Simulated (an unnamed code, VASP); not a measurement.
## One calculation of Li5Sb2, two programs

```xyz
7
Lattice="2.3825 4.1267 0.0000 -2.3825 4.1267 0.0000 0.0000 -2.7511 6.6450" Properties=species:S:1:pos:R:3 pbc="T T T"
Sb    0.0000    0.0000    1.6383
Sb    0.0000    5.5022    5.0067
Li    0.0000    2.7511    3.3225
Li    0.0000    0.0000    4.3861
Li    0.0000    5.5022    2.2589
Li    0.0000    2.7511    0.5756
Li    0.0000    2.7511    6.0694
```

Alike in both runs: functional r2SCAN; k mesh 6 × 6 × 6; no spin polarisation.

The unnamed code relaxed the structure, and its values are those at the end. VASP's run is a single point on that final structure, the one shown.

|  | VASP | unnamed code |
| --- | --- | --- |
| version | VASP 6.6.1 | unnamed code |
| potentials or method | VASP PAW PBE potentials, release 64 (Sb, Li_sv) | PAW plane waves |
| plane-wave cutoff (eV) | 520 | 500 |
| occupations | fermi-dirac, width 0.1 eV | fermi-dirac |
| valence electrons in the cell | 25 | 45 |

|  | VASP | unnamed code | unnamed code less VASP |
| --- | --- | --- | --- |
| rms of the force components (eV/Å) | 0.011 | 0.001 | -0.0105 |

VASP's potentials were made for PBE, not for r2SCAN. VASP's potentials hold 25 valence electrons a cell and the unnamed code's 45, so a difference there can come from the potentials and not from the codes. The unnamed code's warnings: stress scf threshold loose.

Spin-orbit coupling is off throughout. Noted on VASP's run: the cutoff is under 1.25 times that of the potentials, so the pressure is a little rough.
